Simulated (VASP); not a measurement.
# ScAlN2 (P3m1) in VASP: settings compared

Aim: see how the results for ScAlN2 move with the level of theory and the settings. Levels: LDA, PBE. Tasks: single point.

Program: VASP 6.6.1. These are calculated values, not measurements. Logs are shortened: lines on timing, memory, paths and dates and some standing lists are left out, and cuts for length are marked.

## (1) The cell of the first run

Symmetry: P3m1, No. 156, trigonal system. The conventional cell has a = 3.322 Å, b = 3.322 Å, c = 5.167 Å, α = 90.00°, β = 90.00°, γ = 120.00°. Within 2.5 Å of Al (site symmetry 3m) lie 4 N at 1.88 to 1.98 Å. Within 2.7 Å of Sc (site symmetry 3m) lie 4 N at 2.02 to 2.16 Å. Within 2.5 Å of N (site symmetry 3m) lie 1 Al at 1.88 Å and 3 Sc at 2.02 Å. N (site symmetry 3m) has 3 Al at 1.98 Å and 1 Sc at 2.16 Å within 2.6 Å.

## (2) Single point, LDA

INCAR reads:

```
  PREC = Accurate
  ENCUT = 600
  EDIFF = 1E-6
  ISMEAR = 0
  SIGMA = 0.01
  LREAL = F
  LASPH = T
  NELM = 120
  ALGO = Normal
  ISIF = 2
  LWAVE = F
  LCHARG = F
  GGA = CA
  NBANDS = 20
  GGA_COMPAT = F
```

KPOINTS reads:

```
regular mesh
0
Gamma
  6 6 2
```

POSCAR reads:

```
ScAlN2
1.0
    3.3222976074      0.0000000000      0.0000000000
   -1.6611488037      2.8771941269      0.0000000000
    0.0000000000      0.0000000000      5.1666431235
Al Sc N
1 1 2
Direct
    0.3333333333      0.6666666667     -0.0010057897
    0.6666666667      0.3333333333      0.4856997081
    0.3333333333      0.6666666667      0.3620601101
    0.6666666667      0.3333333333      0.9032459716
```

Potentials or basis: VASP PAW LDA potentials, release 64 (Al, Sc_sv, N).

Run with:

```bash
> cat potpaw_LDA.64/Al/POTCAR potpaw_LDA.64/Sc_sv/POTCAR potpaw_LDA.64/N/POTCAR > POTCAR
> mpirun -np 1 vasp_std > vasp.out
```

OUTCAR:

```text
PREC = Accurate
   ENCUT = 600
   EDIFF = 1E-6
   ISMEAR = 0
   LREAL = F
   LASPH = T
   NELM = 120
   ISIF = 2
   GGA = CA

 ion  position               nearest neighbor table
   1  0.333  0.667  0.999-   3 1.88   4 1.98   4 1.98   4 1.98   2 3.16   2 3.16   2 3.16   2 3.27
                             2 3.27   2 3.27
   2  0.667  0.333  0.486-   3 2.02   3 2.02   3 2.02   4 2.16   1 3.16   1 3.16   1 3.16   1 3.27
                             1 3.27   1 3.27
   3  0.333  0.667  0.362-   1 1.88   2 2.02   2 2.02   2 2.02
   4  0.667  0.333  0.903-   1 1.98   1 1.98   1 1.98   2 2.16

  LATTYP: Found a hexagonal cell.
 ALAT       =     3.3222976074
 C/A-ratio  =     1.5551415719

  Lattice vectors:

 A1 = (   3.3222976074,   0.0000000000,   0.0000000000)
 A2 = (  -1.6611488037,   2.8771941269,   0.0000000000)
 A3 = (   0.0000000000,   0.0000000000,   5.1666431235)

Analysis of symmetry for initial positions (statically):
=====================================================================
 Subroutine PRICEL returns:
 Original cell was already a primitive cell.

 Routine SETGRP: Setting up the symmetry group for a
 hexagonal supercell.

 Subroutine GETGRP returns: Found  6 space group operations
 (whereof  6 operations were pure point group operations)
 out of a pool of 24 trial point group operations.

The static configuration has the point symmetry C_3v.

Analysis of symmetry for dynamics (positions and initial velocities):
=====================================================================
 Subroutine PRICEL returns:
 Original cell was already a primitive cell.

 Routine SETGRP: Setting up the symmetry group for a
 hexagonal supercell.

 Subroutine GETGRP returns: Found  6 space group operations
 (whereof  6 operations were pure point group operations)
 out of a pool of 24 trial point group operations.

The dynamic configuration has the point symmetry C_3v.

 Subroutine INISYM returns: Found  6 space group operations
 (whereof  6 operations are pure point group operations),
 and found     1 'primitive' translations

----------------------------------------------------------------------------------------

                                     Primitive cell

  volume of cell :      49.3874

  direct lattice vectors                    reciprocal lattice vectors
     3.322297607  0.000000000  0.000000000     0.300996515  0.173780419  0.000000000
    -1.661148804  2.877194127  0.000000000     0.000000000  0.347560837  0.000000000
     0.000000000  0.000000000  5.166643124     0.000000000  0.000000000  0.193549269

  length of vectors
     3.322297607  3.322297607  5.166643124     0.347560837  0.347560837  0.193549269

  position of ions in fractional coordinates (direct lattice)
     0.333333333  0.666666667  0.998994210
     0.666666667  0.333333333  0.485699708
     0.333333333  0.666666667  0.362060110
     0.666666667  0.333333333  0.903245972

  ion indices of the primitive-cell ions
   primitive index   ion index
                 1           1
                 2           2
                 3           3
                 4           4

----------------------------------------------------------------------------------------

 KPOINTS: regular mesh

Automatic generation of k-mesh.
 Grid dimensions read from file:
 generate k-points for:    6    6    2

 Generating k-lattice:

  Cartesian coordinates                     Fractional coordinates (reciprocal lattice)
     0.050166086  0.028963403  0.000000000     0.166666667 -0.000000000  0.000000000
     0.000000000  0.057926806  0.000000000     0.000000000  0.166666667  0.000000000
     0.000000000  0.000000000  0.096774635     0.000000000  0.000000000  0.500000000

  Length of vectors
     0.057926806  0.057926806  0.096774635

  Shift w.r.t. Gamma in fractional coordinates (k-lattice)
     0.000000000  0.000000000  0.000000000

 Subroutine IBZKPT returns following result:
 ===========================================

 Found     14 irreducible k-points:

 Following reciprocal coordinates:
            Coordinates               Weight
  0.000000  0.000000  0.000000      1.000000
  0.166667  0.000000  0.000000      6.000000
  0.333333  0.000000  0.000000      6.000000
  0.500000  0.000000  0.000000      3.000000
  0.166667  0.166667  0.000000      6.000000
  0.333333  0.166667  0.000000     12.000000
  0.333333  0.333333  0.000000      2.000000
  0.000000  0.000000  0.500000      1.000000
  0.166667  0.000000  0.500000      6.000000
  0.333333  0.000000  0.500000      6.000000
  0.500000  0.000000  0.500000      3.000000
  0.166667  0.166667  0.500000      6.000000
  0.333333  0.166667  0.500000     12.000000
  0.333333  0.333333  0.500000      2.000000
   k-points           NKPTS =     14   k-points in BZ     NKDIM =     14   number of bands    NBANDS=     20
   number of dos      NEDOS =    301   number of ions     NIONS =      4
   total plane-waves  NPLWV =  32928
   dimension x,y,z NGX =    28 NGY =   28 NGZ =   42
   dimension x,y,z NGXF=    56 NGYF=   56 NGZF=   84
   ions per type =               1   1   2
   NGX,Y,Z   is equivalent  to a cutoff of  14.01, 14.01, 13.51 a.u.
   NGXF,Y,Z  is equivalent  to a cutoff of  28.02, 28.02, 27.03 a.u.
 SYSTEM =  unknown system
   PREC   = accura    normal or accurate (medium, high low for compatibility)
   ISTART =      0    job   : 0-new  1-cont  2-samecut
   ICHARG =      2    charge: 1-file 2-atom 10-const
   ISPIN  =      1    spin polarized calculation?
   LNONCOLLINEAR =      F non collinear calculations
   LSORBIT =      F    spin-orbit coupling
   LASPH  =      T    aspherical Exc in radial PAW
   ENCUT  =  600.0 eV  44.10 Ry    6.64 a.u.   6.64  6.64 10.32*2*pi/ulx,y,z
   NELM   =    120;   NELMIN=  2; NELMDL= -5     # of ELM steps
   EDIFF  = 0.1E-05   stopping-criterion for ELM
   LREAL  =      F    real-space projection
   EDIFFG = 0.1E-04   stopping-criterion for IOM
   NSW    =      0    number of steps for IOM
   IBRION =     -1    ionic relax: 0-MD 1-quasi-New 2-CG
   NFREE  =      0    steps in history (QN), initial steepest desc. (CG)
   ISIF   =      2    stress and relaxation
   ISYM   =      2    0-nonsym 1-usesym 2-fastsym
   POTIM  = 0.5000    time-step for ionic-motion
   TEBEG  =    0.0;   TEEND  =   0.0 temperature during run
   PSTRESS=    0.0 pullay stress
   NELECT =      24.0000    total number of electrons
   NUPDOWN=      -1.0000    fix difference up-down
   EMIN   =  10.00;   EMAX   =-10.00  energy-range for DOS
   EFERMI =   0.00;   METHOD = LEGACY
   ISMEAR =     0;   SIGMA  =   0.01  broadening in eV -4-tet -1-fermi 0-gaus
   EFERMI_NEDOS =   21; number of points for ismear=-14 and -15
   IALGO  =     38    algorithm
   IMIX   =      4    mixing-type and parameters
     AMIX     =   0.40;   BMIX     =  1.00
     AMIX_MAG =   1.60;   BMIX_MAG =  1.00
  volume/ion in A,a.u.               =      12.35        83.32
  Fermi-wavevector in a.u.,A,eV,Ry     =   1.287083  2.432234 22.539172  1.656582
  Thomas-Fermi vector in A             =   2.419119
   LORBIT       =      0    0 simple, 1 ext, 2 COOP (PROOUT), +10 PAW based schemes
   GGA     = CA    functional components
   LHFCALC =     F    Hartree Fock is set to
   AEXX    =    0.0000 exact exchange contribution
   IVDW    =     0    specifies the selected vdW correction
   LEPSILON=     F    determine dielectric tensor
   LRPA    =     F    only Hartree local field effects (RPA)
 non-spin polarized calculation
 Gauss-broadening in eV      SIGMA  =   0.01
  energy-cutoff  :      600.00
  volume of cell :       49.39
 maximum number of plane-waves:      1701
 NGX is ok and might be reduce to    28
   NGX = 13   NGY = 13   NGZ = 21

 number of electron      24.0000000 magnetization

 Free energy of the ion-electron system (eV)
  ---------------------------------------------------
  ext. energy  EPLUGINS =         0.00000000
  ---------------------------------------------------
  free energy    TOTEN  =       -35.39026626 eV

  energy without entropy =      -35.39026626  energy(sigma->0) =      -35.39026626

 E-fermi :   4.1058     XC(G=0): -11.0733

 val. band max:        3.9230647741   @ k =   0.3333   0.3333   0.5000
 cond. band min:       6.9932970354   @ k =   0.3333   0.3333   0.5000
 fundamental gap:      3.0702322614
 Fermi energy:         4.1058425586

 k-point     1 :       0.0000    0.0000    0.0000
  band No.  band energies     occupation
      1     -42.2884      2.00000
      2     -21.4215      2.00000
      3     -21.2068      2.00000
      4     -21.2068      2.00000
      5      -9.5775      2.00000
      6      -7.6719      2.00000
[... 12 lines left out ...]
     19      12.2894      0.00000
     20      13.8964      0.00000

 k-point     2 :       0.1667    0.0000    0.0000
  band No.  band energies     occupation
      1     -42.2767      2.00000
      2     -21.4127      2.00000
      3     -21.3177      2.00000
      4     -21.2309      2.00000
      5      -9.2937      2.00000
      6      -7.5580      2.00000
[... 12 lines left out ...]
     19      12.5406      0.00000
     20      13.3502      0.00000

 k-point     3 :       0.3333    0.0000    0.0000
  band No.  band energies     occupation
      1     -42.2531      2.00000
      2     -21.5628      2.00000
      3     -21.3625      2.00000
      4     -21.2788      2.00000
      5      -8.6193      2.00000
      6      -7.4050      2.00000
[... 12 lines left out ...]
     19      12.4006      0.00000
     20      14.4127      0.00000

 k-point     4 :       0.5000    0.0000    0.0000
  band No.  band energies     occupation
      1     -42.2412      2.00000
      2     -21.6705      2.00000
      3     -21.3481      2.00000
      4     -21.3025      2.00000
      5      -8.1591      2.00000
      6      -7.4232      2.00000
[... 199 lines left out ...]
 k-point    13 :       0.3333    0.1667    0.5000
  band No.  band energies     occupation
      1     -42.2412      2.00000
      2     -21.6191      2.00000
      3     -21.3600      2.00000
      4     -21.3507      2.00000
      5      -7.9771      2.00000
      6      -7.4896      2.00000
[... 12 lines left out ...]
     19      12.8175      0.00000
     20      13.9562      0.00000

 k-point    14 :       0.3333    0.3333    0.5000
  band No.  band energies     occupation
      1     -42.2353      2.00000
      2     -21.5944      2.00000
      3     -21.4513      2.00000
      4     -21.3454      2.00000
      5      -7.7588      2.00000
      6      -7.4589      2.00000
[... 12 lines left out ...]
     19      12.4857      0.00000
     20      14.6283      0.00000

------------------------ aborting loop because EDIFF is reached ----------------------------------------

  FORCE on cell =-STRESS in cart. coord.  units (eV):
  Direction    XX          YY          ZZ          XY          YZ          ZX
  --------------------------------------------------------------------------------------
  -------------------------------------------------------------------------------------
  Total       -1.5087879     -1.5087879     -1.2964331     -0.0000000      0.0000000      0.0000000
  in kB      -48.9466096    -48.9466096    -42.0576041     -0.0000000      0.0000000      0.0000000
  external PRESSURE =     -46.6502744 kB  Pullay stress =       0.0000000 kB

 VOLUME and BASIS-vectors are now :
 -----------------------------------------------------------------------------
  energy-cutoff  :      600.00
  volume of cell :       49.39
      direct lattice vectors                 reciprocal lattice vectors
     3.322297607  0.000000000  0.000000000     0.300996515  0.173780419  0.000000000
    -1.661148804  2.877194127  0.000000000     0.000000000  0.347560837  0.000000000
     0.000000000  0.000000000  5.166643124     0.000000000  0.000000000  0.193549269

 POSITION                                       TOTAL-FORCE (eV/Angst)
 -----------------------------------------------------------------------------------
     -0.00000      1.91813      5.16145         0.000000      0.000000     -0.095429
      1.66115      0.95906      2.50944        -0.000000     -0.000000      0.081893
     -0.00000      1.91813      1.87064         0.000000      0.000000      0.081984
      1.66115      0.95906      4.66675        -0.000000     -0.000000     -0.068448
 -----------------------------------------------------------------------------------
    total drift:                               -0.000000      0.000000     -0.000589

  FREE ENERGIE OF THE ION-ELECTRON SYSTEM (eV)
  ---------------------------------------------------
  free  energy   TOTEN  =       -35.3902662617 eV

  energy  without entropy=      -35.3902662617  energy(sigma->0) =      -35.39026626
```

It took 13 s on 1 thread of AMD EPYC 7R13 (Zen 3), shared host; peak memory 0.13 GiB.

What came out:

- Free energy: -35.3903 eV
- Pressure: -4.7 GPa
- Largest force: 0.095 eV/Å
- Band gap on the k mesh: 3.07 eV

Forces in eV/Å, atoms in the order of the input:
```
Al   0.000  0.000 -0.095
Sc   0.000  0.000  0.082
N    0.000  0.000  0.082
N    0.000  0.000 -0.068
```

Caveat: the k points lie up to 0.61 Å⁻¹ apart. A k mesh can miss the band edges.

## (3) Single point, PBE

INCAR reads:

```
PREC     = Accurate       # precision mode
ENCUT    = 600            # plane-wave cutoff, eV
EDIFF    = 1E-6           # SCF threshold, eV
ISMEAR   = 0              # smearing method
SIGMA    = 0.01           # smearing width, eV
LREAL    = False          # projectors in reciprocal space
LASPH    = True           # aspherical terms in the spheres
NELM     = 120            # most SCF steps
ALGO     = Normal         # electronic algorithm
ISIF     = 2              # what is computed and relaxed
LWAVE    = False          # write WAVECAR
LCHARG   = False          # write CHGCAR
GGA      = PE             # functional
NBANDS   = 20             # bands
GGA_COMPAT= False
```

KPOINTS reads:

```
Automatic mesh
0
Gamma
  6 6 4
```

POSCAR is that of step 2.

Potentials or basis: VASP PAW PBE potentials, release 64 (Al, Sc_sv, N).

Run with:

```bash
> cat potpaw_PBE.64/Al/POTCAR potpaw_PBE.64/Sc_sv/POTCAR potpaw_PBE.64/N/POTCAR > POTCAR
> mpirun -np 1 vasp_std > vasp.out
```

OUTCAR:

```text
PREC = Accurate
   ENCUT = 600
   EDIFF = 1E-6
   ISMEAR = 0
   LREAL = False
   LASPH = True
   NELM = 120
   ISIF = 2
   GGA = PE

 ion  position               nearest neighbor table
   1  0.333  0.667  0.999-   3 1.88   4 1.98   4 1.98   4 1.98   2 3.16   2 3.16   2 3.16   2 3.27
                             2 3.27   2 3.27
   2  0.667  0.333  0.486-   3 2.02   3 2.02   3 2.02   4 2.16   1 3.16   1 3.16   1 3.16   1 3.27
                             1 3.27   1 3.27
   3  0.333  0.667  0.362-   1 1.88   2 2.02   2 2.02   2 2.02
[... 753 lines left out ...]
  --------------------------------------------------------------------------------------
  -------------------------------------------------------------------------------------
  Total        0.9371340      0.9371340      0.9334778      0.0000000     -0.0000000      0.0000000
  in kB       30.4015770     30.4015770     30.2829674      0.0000000     -0.0000000      0.0000000
  external PRESSURE =      30.3620405 kB  Pullay stress =       0.0000000 kB

 VOLUME and BASIS-vectors are now :
 -----------------------------------------------------------------------------
  energy-cutoff  :      600.00
  volume of cell :       49.39
      direct lattice vectors                 reciprocal lattice vectors
     3.322297607  0.000000000  0.000000000     0.300996515  0.173780419  0.000000000
    -1.661148804  2.877194127  0.000000000     0.000000000  0.347560837  0.000000000
     0.000000000  0.000000000  5.166643124     0.000000000  0.000000000  0.193549269

 POSITION                                       TOTAL-FORCE (eV/Angst)
 -----------------------------------------------------------------------------------
     -0.00000      1.91813      5.16145        -0.000000     -0.000000     -0.128685
      1.66115      0.95906      2.50944         0.000000      0.000000      0.078961
     -0.00000      1.91813      1.87064        -0.000000     -0.000000      0.052867
      1.66115      0.95906      4.66675        -0.000000     -0.000000     -0.003143
 -----------------------------------------------------------------------------------
    total drift:                               -0.000000      0.000000     -0.000678

  FREE ENERGIE OF THE ION-ELECTRON SYSTEM (eV)
  ---------------------------------------------------
  free  energy   TOTEN  =       -32.3840248028 eV

  energy  without entropy=      -32.3840248028  energy(sigma->0) =      -32.38402480
```

OSZICAR:

```text
N       E                     dE             d eps       ncg     rms          rms(c)
DAV:   1     0.261486460831E+03    0.26149E+03   -0.12910E+04   960   0.136E+03
DAV:   2    -0.100179905674E+02   -0.27150E+03   -0.26249E+03   992   0.404E+02
DAV:   3    -0.390790701194E+02   -0.29061E+02   -0.28394E+02  1420   0.124E+02
DAV:   4    -0.400077951483E+02   -0.92873E+00   -0.92661E+00  1476   0.240E+01
DAV:   5    -0.400138069170E+02   -0.60118E-02   -0.60107E-02  1152   0.175E+00    0.191E+01
DAV:   6    -0.324416950183E+02    0.75721E+01   -0.34438E+01  1596   0.494E+01    0.736E+00
DAV:   7    -0.324213360707E+02    0.20359E-01   -0.17199E+00  1416   0.125E+01    0.531E+00
DAV:   8    -0.323874232146E+02    0.33913E-01   -0.21087E-01  1524   0.512E+00    0.597E-01
DAV:   9    -0.323846324474E+02    0.27908E-02   -0.10358E-02  1512   0.121E+00    0.467E-01
DAV:  10    -0.323842085487E+02    0.42390E-03   -0.12898E-02  1516   0.112E+00    0.172E-01
DAV:  11    -0.323840296853E+02    0.17886E-03   -0.10459E-03  1344   0.256E-01    0.652E-02
DAV:  12    -0.323840225867E+02    0.70986E-05   -0.18997E-04  1528   0.144E-01    0.105E-02
DAV:  13    -0.323840242323E+02   -0.16456E-05   -0.96435E-06  1420   0.313E-02    0.496E-03
DAV:  14    -0.323840248028E+02   -0.57053E-06   -0.85156E-07   852   0.883E-03
   1 F= -.32384025E+02 E0= -.32384025E+02  d E =-.351249E-23
```

stdout:

```text
POSCAR found type information on POSCAR AlScN
 POSCAR found :  3 types and       4 ions
 scaLAPACK will be used
 LDA part: xc-table for (Slater+PW92), standard interpolation
 POSCAR, INCAR and KPOINTS ok, starting setup
 FFT: planning ... GRIDC
 FFT: planning ... GRID_SOFT
 FFT: planning ... GRID
 WAVECAR not read
 entering main loop
```

Run time: 26 s. Hardware: 1 thread of AMD EPYC 7R13 (Zen 3), shared host; peak memory 0.16 GiB.

What came out:

```yaml
Free_energy: -32.3840 eV
Pressure: 3.0 GPa
Largest_force: 0.129 eV/Å
Band_gap_on_the_k_mesh: 3.20 eV
```

Forces on the atoms (eV/Å):
```
Al   0.000  0.000 -0.129
Sc   0.000  0.000  0.079
N    0.000  0.000  0.053
N    0.000  0.000 -0.003
```

Levels at points of the mesh, in eV from the valence-band top:
```
           k point  band 8  band 9  band 10  band 11  band 12  band 13  band 14  band 15  band 16  band 17
(0.00, 0.00, 0.00)   -1.50   -1.50    -0.62    -0.62    -0.33     3.26     5.03     5.03     6.72     7.93
(0.50, 0.00, 0.00)   -2.65   -1.91    -1.51    -0.54    -0.26     3.68     4.89     5.57     5.59     6.61
(0.00, 0.00, 0.50)   -1.56   -1.56    -1.43    -0.61    -0.61     4.85     5.36     5.36     6.15     7.98
(0.50, 0.00, 0.50)   -2.66   -1.77    -1.70    -0.27    -0.23     3.78     4.80     5.60     5.81     7.00
```

Caveat: the cell stands under pressure.

(Part 1 of 2 ends here.)
